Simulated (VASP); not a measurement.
Input of a VASP 6.6.1 run:

The input INCAR:

```
SYSTEM = TiN
  ALGO = Normal
  DIPOL = 0.5 0.5 0.684
  EDIFF = 1E-6
  ENCUT = 520
  GGA = PE
  GGA_COMPAT = .False.
  IDIPOL = 3
  ISIF = 2
  ISMEAR = 1
  IVDW = 12
  LASPH = .True.
  LCHARG = .False.
  LDIPOL = .True.
  LREAL = .False.
  LWAVE = .False.
  NBANDS = 82
  NELM = 120
  NELMDL = -8
  PREC = Accurate
  SIGMA = 0.1
```

The input KPOINTS:

```
k-points
0
Gamma
  6 6 1
  0 0 0
```

POSCAR

```
TiN
1.0
    0.0000000292      6.2656420363      0.0000000000
   -5.4262051890     -3.1328209929      0.0000000000
    0.0000000000      0.0000000000     25.4309383968
Ti N
8 8
Direct
    0.0000000000      1.0000000000      0.6363825422
   -0.0251886757      0.5049498561      0.6158293475
    0.5301385318      1.0251886757      0.6158293475
    0.4950501439      0.4698614682      0.6158293475
    0.3581180386      0.1741572175      0.7199643246
    0.3333333333      0.6666666667      0.7142134090
    0.8258427825      0.1839608211      0.7199643246
    0.8160391789      0.6418819614      0.7199643246
    0.1698546950      0.3594035767      0.6500506670
    0.1895488817      0.8301453050      0.6500506670
    0.6666666667      0.3333333333      0.6655760633
    0.6405964233      0.8104511183      0.6500506670
    0.4923341981      0.4992780773      0.7478013197
    0.5007219227     -0.0069438791      0.7478013197
    0.0069438791      0.5076658019      0.7478013197
    0.0000000000      0.0000000000      0.7257332682
```

Potentials or basis: VASP PAW PBE potentials, release 64 (Ti_sv, N).

The run is started by

```bash
$ cat potpaw_PBE.64/Ti_sv/POTCAR potpaw_PBE.64/N/POTCAR > POTCAR
$ mpirun -np 1 vasp_std > vasp.out
```

Question: Predict the dispersion energy per atom.

Answer: -0.245 eV.

Question: What does it give for the band gap on the k mesh?

Answer: Zero (bands 68 and 69 overlap by 0.01 eV).

Question: Predict the largest force.

Answer: 1.718 eV/Å.

Forces in eV/Å, atoms in the order of the input:
```
Ti   0.000  0.000 -0.116
Ti   0.214  0.738  1.537
Ti   0.532 -0.554  1.537
Ti  -0.746 -0.184  1.537
Ti  -0.052  0.054 -0.210
Ti   0.000  0.000  0.171
Ti  -0.021 -0.072 -0.210
Ti   0.073  0.018 -0.210
N   -0.266  0.006 -0.934
N    0.138  0.227 -0.934
N    0.000  0.000 -0.970
N    0.128 -0.233 -0.934
N   -0.062 -0.142  0.001
N    0.154  0.017  0.001
N   -0.092  0.125  0.001
N    0.000  0.000 -0.266
```

The PBE+D3(BJ) single point behind this (16 atoms in its input) took 43 min (wall time) on one MPI rank of virtual AMD Turin. The host was shared with other jobs, which can slow a run.
